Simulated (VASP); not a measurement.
Set up this calculation in VASP 6.6.1, as the native input.

* Task: single point
* Functional: PBE
* Potentials or basis: VASP PAW PBE potentials, release 64 (Cs_sv, Be)
* Cutoff: 600 eV
* k mesh: 6 × 6 × 4
* Occupations: gaussian, width 0.1 eV
* Spin: no spin polarisation
* Dipole correction: no
* Further INCAR settings: ALGO = Normal; EDIFF = 1e-06; NBANDS = 14

The structure of CsBe2 lies in POSCAR:

```
CsBe2
1.0
    3.9861764850      0.0000000000      0.0000000000
   -1.9930882425      3.4521301000      0.0000000000
    0.0000000000      0.0000000000      5.7812467401
Cs Be
1 2
Direct
    0.0000000000      0.0000000000      0.5000000000
    0.3333333333      0.6666666667      0.0000000000
    0.6666666667      0.3333333333      0.0000000000
```

The cell was generated, and may not be a known phase.

One way to write it, as run:

INCAR

```
PREC = Accurate
ENCUT = 600
EDIFF = 1E-6
ISMEAR = 0
SIGMA = 0.1
LREAL = F
LASPH = T
NELM = 120
ALGO = Normal
ISIF = 2
LWAVE = F
LCHARG = F
GGA = PE
NBANDS = 14
GGA_COMPAT = F
```

KPOINTS

```
regular mesh
0
Gamma
  6 6 4
```

Potentials or basis: VASP PAW PBE potentials, release 64 (Cs_sv, Be).

Run with:

```sh
$ cat potpaw_PBE.64/Cs_sv/POTCAR potpaw_PBE.64/Be/POTCAR > POTCAR
$ mpirun -np 1 vasp_std > vasp.out
```

It gave:

```
Pressure               : 0.2 GPa
Band gap on the k mesh : zero (an odd number of electrons rules out a gap without spin polarisation)
```

Caveat: spin-orbit coupling is left out, which moves the levels of the heavy elements.

Run time: 22 s on 1 thread of Intel Xeon 8481C, with other jobs on the host, peak memory 0.22 GiB.
